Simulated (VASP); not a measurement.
Write the native input for VASP 6.6.1 that does the following.

```
Task                   : single point
Functional             : PBE
Dispersion             : D3(BJ)
Potentials or basis    : VASP PAW PBE potentials, release 64 (C)
Cutoff                 : 520 eV
k mesh                 : 21 × 21 × 12
Occupations            : gaussian, width 0.15 eV
Spin                   : no spin polarisation
Dipole correction      : no
Further INCAR settings : ALGO = Normal; EDIFF = 1e-06; NBANDS = 11
```

The structure of C lies in POSCAR:

```
C
1.0
    2.4442033754      0.0000000000      0.0000000000
   -1.2221016877      2.1167422151      0.0000000000
    0.0000000000      0.0000000000      3.5423224241
C
2
Direct
    0.3380183630      0.6760367259      0.0000000000
    0.6619816370      0.3239632741      0.0000000000
```

This cell differs from its parent crystal: atoms displaced along a vibrational mode, the cell strained.

One way to write it, as run:

INCAR

```
PREC = Accurate ; ENCUT = 520
EDIFF = 1E-6 ; ISMEAR = 0
SIGMA = 0.15 ; LREAL = F
LASPH = T ; NELM = 60
ALGO = Normal ; ISIF = 2
LWAVE = F ; LCHARG = F
GGA = PE ; IVDW = 12
NBANDS = 11
```

KPOINTS

```
regular mesh
0
Gamma
  21 21 12
```

Potentials or basis: VASP PAW PBE potentials, release 64 (C).

Command:

```sh
$ cat potpaw_PBE.64/C/POTCAR > POTCAR
$ mpirun -np 1 vasp_std > vasp.out
```

It gave:

```
Pressure                   : 8.4 GPa
Largest force              : 2.393 eV/Å
Band gap on the k mesh     : zero (bands 4 and 5 overlap by 0.40 eV)
Dispersion energy per atom : -0.147 eV
```

Caveat: the cell differs from its parent crystal (atoms displaced along a vibrational mode, the cell strained); the stress differs along the axes, from 0 to 18 GPa; forces of over 1 eV/Å act on the atoms, so gaps and moduli don't describe the material at rest.

Run time: 64 s on 1 thread of Intel(R) Xeon(R) Platinum 8559C (Emerald Rapids) (shared host), peak memory 0.24 GiB.
